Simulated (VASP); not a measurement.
# H10C2S in VASP: a series of runs, part 2 of 3

VASP 6.6.1. Earlier steps stand in the parts before.

## (3) Single point, PBE

Contents of INCAR:

```
SYSTEM = H10C2S
ALGO     = Normal         ! electronic algorithm
EDIFF    = 1E-6           ! SCF threshold, eV
ENCUT    = 520            ! plane-wave cutoff, eV
GGA      = PE             ! functional
ISIF     = 2              ! what is computed and relaxed
ISMEAR   = -1             ! smearing method
LASPH    = .TRUE.         ! aspherical terms in the spheres
LCHARG   = .FALSE.        ! write CHGCAR
LREAL    = Auto         
LWAVE    = .FALSE.        ! write WAVECAR
NBANDS   = 61             ! bands
NELM     = 60             ! most SCF steps
PREC     = Accurate       ! precision mode
SIGMA    = 0.05           ! smearing width, eV
```

Contents of KPOINTS:

```
k-points
0
G
  1 1 1
  0 0 0
```

Contents of POSCAR:

```
H10C2S
1.0
    8.2327460000      0.0000000000      0.0000000000
    0.0000000000      8.2327460000      0.0000000000
    0.0000000000      0.0000000000      8.2327460000
S H C
3 30 6
Direct
    0.2632414507      0.4324559509      0.6156026191
   -0.0745923657      0.2381951295      0.1190611249
    0.7957247800      0.1161094974      0.6375272600
    0.1724212067      0.5831347159      0.6046463719
    0.1307461690      0.3483770786      0.6551277059
   -0.0213173102      0.1058699005      0.1950867912
    0.0419422632      0.3038232930      0.1804379729
    0.6688047949      0.1161094974      0.5350705585
    0.8899460763      0.0455376614      0.5389331822
    0.5156602669      0.4524006935     -0.1664329253
    0.4497162915      0.4941486109      0.0270626593
    0.6060918192      0.3457412630     -0.0181227503
    0.3936475145      0.3206949419     -0.0636725583
   -0.0702317307      0.6078287852      0.2132581280
    0.0545625967      0.5069268504      0.3652730207
   -0.1251465793      0.5767334496      0.3858493873
    0.0399623649      0.7276672935      0.3589689273
    0.5970668839      0.6510828829      0.5106437147
    0.4448940852      0.6140357057      0.3291368396
    0.5316816528      0.4587169336      0.4148797983
    0.6773438656      0.6028972593      0.3256386144
    0.9267381746      0.8266014766      0.7343236388
    0.8999548875      0.6105374804      0.7174519899
    0.8678392361      0.7142331368      0.5410102534
    0.7205979633      0.7402876270      0.7234524179
    0.3835415304      0.9364554670      0.6496131424
    0.2045247114      0.8618873946      0.5394069002
    0.1980384188      0.9549304691      0.7647023241
    0.2529897072      0.7691358388      0.7453284724
    0.3458384359      0.9830377373      0.1753485411
    0.5240900181      1.0238260721      0.3195774533
    0.4299051617      1.1637429358      0.2070633541
    0.5378278402      1.0317092256      0.1040357616
    0.5010964750      0.3977773637     -0.0406061355
   -0.0137742620      0.6123108863      0.3232092913
    0.5679393000      0.5928277151      0.4012027093
    0.8509311474      0.7301330565      0.6674200807
    0.2644804054      0.8645717966      0.6714770503
    0.4690537033      1.0394344730      0.2027998920
```

Potentials or basis: VASP PAW PBE potentials, release 64 (S, H, C).

Launch:

```console
cat potpaw_PBE.64/S/POTCAR potpaw_PBE.64/H/POTCAR potpaw_PBE.64/C/POTCAR > POTCAR
mpirun -np 1 vasp_gam > vasp.out
```

OUTCAR:

```text
SYSTEM = H10C2S
   EDIFF = 1E-6
   ENCUT = 520
   GGA = PE
   ISIF = 2
   ISMEAR = -1
   LASPH = .TRUE.
   LREAL = Auto
   NELM = 60
   PREC = Accurate

 ion  position               nearest neighbor table
   1  0.263  0.432  0.616-   5 1.33   4 1.45
   2  0.925  0.238  0.119-   7 1.21   6 1.33
   3  0.796  0.116  0.638-   9 1.26   8 1.34
   4  0.172  0.583  0.605-   1 1.45
   5  0.131  0.348  0.655-   1 1.33
   6  0.979  0.106  0.195-   2 1.33
   7  0.042  0.304  0.180-   2 1.21
   8  0.669  0.116  0.535-   3 1.34
   9  0.890  0.046  0.539-   3 1.26
[... 22 lines left out ...]
  32  0.430  0.164  0.207-  39 1.07
  33  0.538  0.032  0.104-  39 0.99
  34  0.501  0.398  0.959-  12 0.98  11 1.06  13 1.11  10 1.14
  35  0.986  0.612  0.323-  14 1.02  17 1.09  15 1.09  16 1.09
  36  0.568  0.593  0.401-  18 1.05  21 1.10  20 1.15  19 1.19
  37  0.851  0.730  0.667-  24 1.06  23 1.14  22 1.15  25 1.17
  38  0.264  0.865  0.671-  29 1.00  26 1.16  27 1.19  28 1.20
  39  0.469  0.039  0.203-  33 0.99  31 1.07  32 1.07  30 1.14

  LATTYP: Found a simple cubic cell.
 ALAT       =     8.2327460000

[... 234 lines left out ...]
 fundamental gap:      4.1264322291
 Fermi energy:        -2.1545692190

 k-point     1 :       0.0000    0.0000    0.0000
  band No.  band energies     occupation
      1     -16.4484      2.00000
      2     -16.0946      2.00000
      3     -15.6567      2.00000
      4     -15.1418      2.00000
      5     -14.7821      2.00000
      6     -14.5864      2.00000
[... 40 lines left out ...]
     47       3.7450      0.00000
     48       3.7770      0.00000
 [bands above 48 left out]

------------------------ aborting loop because EDIFF is reached ----------------------------------------

  FORCE on cell =-STRESS in cart. coord.  units (eV):
  Direction    XX          YY          ZZ          XY          YZ          ZX
  --------------------------------------------------------------------------------------
  -------------------------------------------------------------------------------------
  Total        4.9490611      7.4773201     10.0008473     -2.9641643      0.2064986     -0.8192809
  in kB       14.2101693     21.4695236     28.7152915     -8.5109632      0.5929165     -2.3523898
  external PRESSURE =      21.4649948 kB  Pullay stress =       0.0000000 kB

 VOLUME and BASIS-vectors are now :
 -----------------------------------------------------------------------------
  energy-cutoff  :      520.00
  volume of cell :      558.00
      direct lattice vectors                 reciprocal lattice vectors
     8.232746000  0.000000000  0.000000000     0.121466155  0.000000000  0.000000000
     0.000000000  8.232746000  0.000000000     0.000000000  0.121466155  0.000000000
     0.000000000  0.000000000  8.232746000     0.000000000  0.000000000  0.121466155

 POSITION                                       TOTAL-FORCE (eV/Angst)
 -----------------------------------------------------------------------------------
      2.16720      3.56030      5.06810        -0.882823      1.740946     -0.305938
      7.61865      1.96100      0.98020        -3.502556     -2.059716     -1.954814
      6.55100      0.95590      5.24860        -1.574135      1.657850      1.807534
      1.41950      4.80080      4.97790         1.040363     -1.910705      0.108950
      1.07640      2.86810      5.39350        -0.459726     -0.219225      0.122426
      8.05725      0.87160      1.60610        -0.195886     -0.721002      0.042199
[... 31 lines left out ...]
      2.17740      7.11780      5.52810        -0.578598      6.824512     -2.581105
      3.86160      0.32465      1.66960        -4.406115      0.768433      2.111938
 -----------------------------------------------------------------------------------
    total drift:                                0.009654     -0.008640      0.005665

  FREE ENERGIE OF THE ION-ELECTRON SYSTEM (eV)
  ---------------------------------------------------
  free  energy   TOTEN  =      -173.2222388570 eV

  energy  without entropy=     -173.2222388570  energy(sigma->0) =     -173.22223886
```

OSZICAR:

```text
N       E                     dE             d eps       ncg     rms          rms(c)
DAV:   1     0.437871013847E+03    0.43787E+03   -0.31011E+04   122   0.985E+02
DAV:   2    -0.123991992056E+03   -0.56186E+03   -0.54012E+03   159   0.209E+02
DAV:   3    -0.192494081530E+03   -0.68502E+02   -0.67955E+02   156   0.774E+01
DAV:   4    -0.194703927905E+03   -0.22098E+01   -0.22041E+01   164   0.164E+01
DAV:   5    -0.194762133211E+03   -0.58205E-01   -0.58180E-01   164   0.255E+00    0.295E+01
DAV:   6    -0.176308716403E+03    0.18453E+02   -0.33716E+01   140   0.165E+01    0.153E+01
DAV:   7    -0.173756084500E+03    0.25526E+01   -0.82718E+00   156   0.919E+00    0.882E+00
DAV:   8    -0.173221940765E+03    0.53414E+00   -0.14796E+00   164   0.409E+00    0.186E+00
DAV:   9    -0.173218418488E+03    0.35223E-02   -0.11691E-01   148   0.113E+00    0.956E-01
DAV:  10    -0.173222890852E+03   -0.44724E-02   -0.21701E-02   148   0.545E-01    0.402E-01
DAV:  11    -0.173222883680E+03    0.71720E-05   -0.67788E-03   132   0.385E-01    0.141E-01
DAV:  12    -0.173222775896E+03    0.10778E-03   -0.21259E-03   156   0.174E-01    0.109E-01
DAV:  13    -0.173222435991E+03    0.33991E-03   -0.44529E-04   132   0.975E-02    0.444E-02
DAV:  14    -0.173222253012E+03    0.18298E-03   -0.17388E-04   148   0.788E-02    0.494E-02
DAV:  15    -0.173222246146E+03    0.68664E-05   -0.25113E-04   164   0.602E-02    0.373E-02
DAV:  16    -0.173222240923E+03    0.52229E-05   -0.50063E-05   140   0.228E-02    0.175E-02
DAV:  17    -0.173222239354E+03    0.15697E-05   -0.55594E-06   148   0.100E-02    0.621E-03
DAV:  18    -0.173222238857E+03    0.49655E-06   -0.18757E-06   124   0.533E-03
   1 F= -.17322224E+03 E0= -.17322224E+03  d E =-.466138E-10
```

stdout:

```text
POSCAR found type information on POSCAR S H C
 POSCAR found :  3 types and      39 ions
 scaLAPACK will be used
 LDA part: xc-table for (Slater+PW92), standard interpolation
 POSCAR, INCAR and KPOINTS ok, starting setup
 FFT: planning ... GRIDC
 FFT: planning ... GRID_SOFT
 FFT: planning ... GRID
 WAVECAR not read
 entering main loop
```

Run time: 1.8 min. Hardware: 1 thread of Intel Xeon 8259CL, shared host; peak memory 0.6 GiB.

What came out:

| Item | Value |
| --- | --- |
| Free energy | -173.2222 eV |
| Pressure | 2.1 GPa |
| Largest force | 7.319 eV/Å |
| Band gap on the k mesh | 4.13 eV |

Forces in eV/Å, atoms in the order of the input:
```
S   -0.883  1.741 -0.306
S   -3.503 -2.060 -1.955
S   -1.574  1.658  1.808
H    1.040 -1.911  0.109
H   -0.460 -0.219  0.122
H   -0.196 -0.721  0.042
H    3.779  2.658  1.820
H    0.021  0.049 -0.173
H    1.415 -1.200 -1.703
H    0.039 -0.232  0.859
H    0.286  0.988  1.342
H    3.987 -2.179  1.820
H    0.581 -0.538  0.269
H   -0.085 -0.030 -3.530
H    0.837  0.049 -0.848
H    0.001  0.735  0.905
H   -0.164  0.029 -0.045
H   -0.580  0.797  1.421
H    2.061  1.050  1.172
H    1.310  1.007  0.474
H   -0.675 -0.106 -0.392
H   -0.790 -0.977 -1.208
H   -0.456  0.798 -0.178
H   -0.365  0.830 -0.821
H    1.682 -0.066 -1.281
H   -0.963 -1.701  0.626
H    0.572 -0.173  2.534
H    0.467 -0.765 -2.063
H    0.683 -3.854  1.635
H    1.253 -0.351  0.733
H    0.273 -0.995  0.501
H   -0.042  1.165 -0.044
H    2.876 -0.676 -3.275
C   -4.703  2.003 -4.147
C   -0.016 -0.976  2.703
C   -2.591 -2.737 -2.916
C   -0.131 -0.681  4.457
C   -0.579  6.825 -2.581
C   -4.406  0.768  2.112
```

Caveat: the k points lie up to 0.76 Å⁻¹ apart; the atoms stand as in a frame of molecular dynamics.

## (4) Single point, PBE

Contents of INCAR:

```
PREC = Accurate ; ENCUT = 520
EDIFF = 1E-7 ; ISMEAR = -1
SIGMA = 0.05 ; LREAL = Auto
LASPH = T ; NELM = 60
ALGO = Normal ; ISIF = 2
LWAVE = F ; LCHARG = F
GGA = PE ; NBANDS = 61
```

Contents of KPOINTS:

```
regular mesh
0
Gamma
  1 1 1
```

Contents of POSCAR:

```
H10C2S
1.0
    8.2327460000      0.0000000000      0.0000000000
    0.0000000000      8.2327460000      0.0000000000
    0.0000000000      0.0000000000      8.2327460000
S H C
3 30 6
Direct
    0.2236920707      0.3294283584      0.6458476916
   -0.0180498706      0.2058122527      0.1228144291
    0.7510495283      0.1389572811      0.6372478879
    0.0794145720      0.2287329161      0.6373936473
    0.1615499859      0.4686407184      0.7461908821
   -0.1095989115      0.3683704076      0.1178464634
   -0.1525250506      0.1016428783      0.0419544099
    0.8234555032      0.1617564783      0.4810424128
    0.8924968656      0.2022897342      0.7041028595
    0.4615349484      0.5658986686     -0.2084602149
    0.5910300160      0.3845982859     -0.1749962892
    0.5759925060      0.5213205898     -0.0187908141
    0.6805870119      0.5818350281     -0.1833774539
   -0.1001245514      0.5562906957      0.2569859437
   -0.0305730312      0.7363521236      0.3443565488
    0.1118460353      0.6480097892      0.2128208498
    0.0603686789      0.5660687212      0.4117945580
    0.5976256282      0.7752577330      0.4337313455
    0.4727705677      0.7101518740      0.2633143304
    0.4158879674      0.6870004249      0.4798884844
    0.5353134908      0.5553432597      0.3846104325
    1.0400903903      0.7296228986      0.8013851029
    0.9596069161      0.5406215617      0.8590450865
    0.8227995859      0.7139294714      0.7879752394
    0.9248433026      0.7058762653      0.9897548157
    0.2106101658      0.8096326548      0.6278099677
    0.2290122882      1.0279923612      0.6655373553
    0.3124352434      0.9386661510      0.4939907049
    0.3530170857      0.8857312007      0.7323801803
    0.4042879496      1.1687473414      0.0961040217
    0.4087093176      1.0003102246      0.2478395422
    0.5015216065      1.0204250198      0.0365734592
    0.2802224191      1.0082784043      0.0761835723
    0.5707330215      0.5198629959     -0.1464881827
    0.0084904842      0.6139871192      0.2919681963
    0.5047404596      0.6900127855      0.4006682582
    0.9336617454      0.6791780045      0.8640737853
    0.2830525805      0.9234828817      0.6298505991
    0.3940969392      1.0361791801      0.1179557829
```

Launch:

```console
cat potpaw_PBE.64/S/POTCAR potpaw_PBE.64/H/POTCAR potpaw_PBE.64/C/POTCAR > POTCAR
mpirun -np 1 vasp_gam > vasp.out
```

It took 2.3 min on 1 thread of Intel Xeon 8259CL, shared host; peak memory 0.6 GiB.

It converged, with:

```yaml
Free_energy: -173.6208 eV
Pressure: -0.9 GPa
Largest_force: 7.004 eV/Å
Band_gap_on_the_k_mesh: 3.81 eV
```

Forces on the atoms (eV/Å):
```
S   -1.729  1.041  1.078
S   -3.331  0.777 -1.231
S    1.493  0.441 -1.269
H    1.418  1.506  0.275
H    0.467 -2.232 -1.428
H    1.232 -2.775 -0.074
H    2.021  1.868  1.285
H   -0.814 -0.290  1.279
H   -0.889 -0.329 -0.070
H    0.190 -0.059  0.480
H   -0.414  1.389 -0.128
H   -0.716  0.444  1.706
H   -0.238  0.034 -0.455
H   -0.772 -0.876 -0.834
H   -0.005 -0.660 -0.714
H   -0.670 -0.761 -0.278
H   -0.437 -0.349 -1.407
H    0.825 -0.041  0.240
H   -0.229  0.390  2.043
H   -4.108  0.375  2.874
H    0.750  1.194  0.679
H   -0.014  0.448  0.445
H   -0.787  1.429 -0.092
H    1.302 -0.314  0.970
H   -0.120  0.734  0.954
H   -0.945  0.792 -0.188
H   -2.138  2.292  1.007
H    0.923 -0.218  1.924
H    2.175  0.195 -0.029
H   -0.633  0.306  1.097
H    0.299  0.336 -0.852
H   -0.600 -1.538  0.374
H   -2.149 -1.177 -1.297
C    0.513 -2.116 -1.484
C    1.902  2.790  3.387
C    2.957 -2.217 -5.949
C    0.144 -1.787 -2.298
C   -0.028 -3.155 -2.615
C    3.158  2.112  0.595
```

Stress tensor (GPa, compression positive):
```
 1.25 -0.26 -0.80
-0.26 -2.33  0.34
-0.80  0.34 -1.47
```

Levels at points of the mesh, in eV from the valence-band top:
```
           k point  band 32  band 33  band 34  band 35  band 36  band 37  band 38  band 39  band 40  band 41
(0.00, 0.00, 0.00)    -1.96    -1.79    -0.37    -0.19     0.00     3.81     4.24     4.51     4.87     5.36
```

Caveat: the k points lie up to 0.76 Å⁻¹ apart; the atoms stand as in a frame of molecular dynamics.

## (5) Single point, PBE

Contents of INCAR:

```
SYSTEM = H10C2S
ALGO     = Normal         ! electronic algorithm
EDIFF    = 1E-6           ! SCF threshold, eV
ENCUT    = 520            ! plane-wave cutoff, eV
GGA      = PE             ! functional
ISIF     = 2              ! what is computed and relaxed
ISMEAR   = -1             ! smearing method
LASPH    = .True.         ! aspherical terms in the spheres
LCHARG   = .False.        ! write CHGCAR
LREAL    = Auto         
LWAVE    = .False.        ! write WAVECAR
NBANDS   = 61             ! bands
NELM     = 80             ! most SCF steps
PREC     = Accurate       ! precision mode
SIGMA    = 0.05           ! smearing width, eV
```

Contents of KPOINTS:

```
k-points
0
Gamma
  1 1 1
  0 0 0
```

Contents of POSCAR:

```
H10C2S
1.0
    8.2327460000      0.0000000000      0.0000000000
    0.0000000000      8.2327460000      0.0000000000
    0.0000000000      0.0000000000      8.2327460000
S H C
3 30 6
Direct
    0.1610155348      0.3658196184      0.6627314872
   -0.0428532594      0.1528044227      0.1059063404
    0.6772466927      0.2033586364      0.5898153544
    0.0106647284      0.3477454546      0.5828674904
    0.1761380711      0.2276640139      0.6003343234
   -0.0144058860      0.0303908319      0.0263703022
    0.0664055468      0.1164981891      0.2026541327
    0.8219979093      0.1594850612      0.6478761764
    0.5715954312      0.2066746624      0.7267562974
    0.4399625593      0.5437432419      0.0052108980
    0.6361668391      0.4648023879     -0.0337068580
    0.5863292758      0.6416449627     -0.1001245514
    0.5008535427      0.4857917395     -0.2198901800
   -0.0664419867      0.7362913905      0.3323313995
    0.0396101131      0.5837299001      0.4479914721
   -0.0389299026      0.7493368555      0.5515170758
    0.1398925705      0.7786952251      0.4082477463
    0.7252258238      0.5818836145      0.3295012381
    0.5873131517      0.5357507689      0.1629589933
    0.5064045459      0.6715377834      0.3410405228
    0.5465005236      0.4657133841      0.4092923552
    1.2718599602      0.6998879839      1.0305674437
    1.0767245825      0.6742950651      1.1163711355
    1.1342266602      0.5423342345      0.9486020825
    1.1217156463      0.7385992474      0.8986430530
    0.3074794242      0.7017342695      0.6070392552
    0.4421732433      0.8592637256      0.5791141862
    0.3210471937      0.8477730274      0.7831408864
    0.2197201274      0.9162799387      0.6235707989
    0.5368318177      1.0614927267     -0.0082354053
    0.3788164970      1.2039603797      0.0406425754
    0.3456683833      0.9705024302      0.0033038794
    0.3722087381      1.1145005567     -0.1737451878
    0.5243450970      0.5318274121     -0.0945249617
    0.0181591901      0.7173305237      0.4240261998
    0.5880783884      0.5653277776      0.3126781757
    1.1499322340      0.6648085584      1.0019864575
    0.3276792458      0.8236741423      0.6397136508
    0.4122196895      1.0918835587     -0.0432540977
```

Launch:

```console
cat potpaw_PBE.64/S/POTCAR potpaw_PBE.64/H/POTCAR potpaw_PBE.64/C/POTCAR > POTCAR
mpirun -np 1 vasp_gam > vasp.out
```

Run time: 2.4 min. Hardware: 1 thread of Intel Xeon 8259CL, shared host; peak memory 0.57 GiB.

Results (log left out):

```
Free energy            : -173.6370 eV
Pressure               : -0.3 GPa
Largest force          : 5.456 eV/Å
Band gap on the k mesh : 4.16 eV
```

Forces in eV/Å, atoms in the order of the input:
```
S   -1.858  1.967  0.172
S   -3.416  4.253  0.013
S   -1.414  0.235 -0.109
H    0.748  0.831  0.778
H    1.099 -2.946 -0.986
H    0.699 -3.504 -2.401
H    2.647 -0.743  2.448
H   -0.027 -0.190  0.854
H    1.606 -0.250 -0.801
H   -0.904 -0.460 -0.585
H   -1.652 -0.002 -1.220
H    0.577  2.422 -0.642
H   -0.390  0.140  1.062
H   -1.245  0.411 -1.475
H    0.015  0.885 -0.799
H    0.769  0.170 -1.892
H   -1.270 -0.406 -0.005
H   -1.541  0.354  0.356
H   -0.536  0.178  3.870
H    1.047 -0.352 -0.400
H    0.681  1.128 -2.190
H    0.808 -0.337  0.278
H    0.081  0.261 -1.069
H    0.553  0.037  0.637
H   -0.949  1.024 -0.207
H   -0.855 -1.258 -0.121
H   -0.313  0.501  0.518
H    1.197 -1.103 -2.296
H    1.476 -1.524 -0.973
H    0.365  0.262 -0.943
H    0.158 -1.799 -1.372
H    0.611  2.277 -0.722
H    0.865 -0.240  1.285
C    2.597 -2.325  0.720
C    1.377 -0.901  3.882
C    0.423 -1.223 -1.097
C   -0.908 -0.865  0.542
C   -1.117  3.475  2.862
C   -2.003 -0.381  2.028
```

Stress tensor (GPa, compression positive):
```
-0.27 -0.20  1.88
-0.20  1.70  0.34
 1.88  0.34 -2.29
```

Levels at points of the mesh, in eV from the valence-band top:
```csv
k point,band 33,band 34,band 35,band 36,band 37,band 38,band 39,band 40
"(0.00, 0.00, 0.00)",-1.40,-0.36,-0.07,0.00,4.16,4.89,5.62,5.84
```

Caveat: the k points lie up to 0.76 Å⁻¹ apart; the atoms stand as in a frame of molecular dynamics.

(Continued in part 3 of 3.)
